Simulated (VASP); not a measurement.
Input of a VASP 6.6.1 run:

The input INCAR:

```
SYSTEM = GeSe
PREC = Accurate
ENCUT = 500
EDIFF = 1E-6
ISMEAR = -1
SIGMA = 0.05
LREAL = .False.
LASPH = .True.
NELM = 120
ALGO = Normal
ISIF = 2
LWAVE = .False.
LCHARG = .True.
GGA = PE
LELF = .True.
LVHAR = .True.
NBANDS = 50
GGA_COMPAT = .False.
```

File KPOINTS:

```
Automatic mesh
0
Gamma
  3 7 6
  0 0 0
```

Contents of POSCAR:

```
GeSe
1.0
   11.0016223539      0.0000000000      0.0000000000
    0.0000000000      3.8949209817      0.0000000000
    0.0000000000      0.0000000000      4.4659041622
Se Ge
4 4
Direct
    0.1480000000      0.2500000000      0.5030000000
    0.6480000000      0.2500000000      0.9970000000
    0.3520000000      0.7500000000      0.0030000000
    0.8520000000      0.7500000000      0.4970000000
    0.8790000000      0.2500000000      0.1060000000
    0.3790000000      0.2500000000      0.3940000000
    0.6210000000      0.7500000000      0.6060000000
    0.1210000000      0.7500000000      0.8940000000
```

Potentials or basis: VASP PAW PBE potentials, release 64 (Se, Ge_d).

The run is started by

```sh
$ cat potpaw_PBE.64/Se/POTCAR potpaw_PBE.64/Ge_d/POTCAR > POTCAR
$ mpirun -np 1 vasp_std > vasp.out
```

**Question.** What does it give for the pressure?

**Answer.** -0.2 GPa.

**Question.** Predict the band gap on the k mesh.

**Answer.** 0.75 eV (least direct gap 0.83 eV).

Forces in eV/Å, atoms in the order of the input:
```
Se  -0.043  0.000  0.158
Se  -0.043  0.000 -0.158
Se   0.043  0.000  0.158
Se   0.043  0.000 -0.158
Ge  -0.104  0.000  0.178
Ge  -0.104  0.000 -0.178
Ge   0.104  0.000  0.178
Ge   0.104  0.000 -0.178
```

A k mesh can miss the band edges.

Cost: the PBE single point behind this (8 atoms in its input) took 5.9 min of wall time on one MPI rank of virtual AMD Turin. The host was shared, so the time is rough.
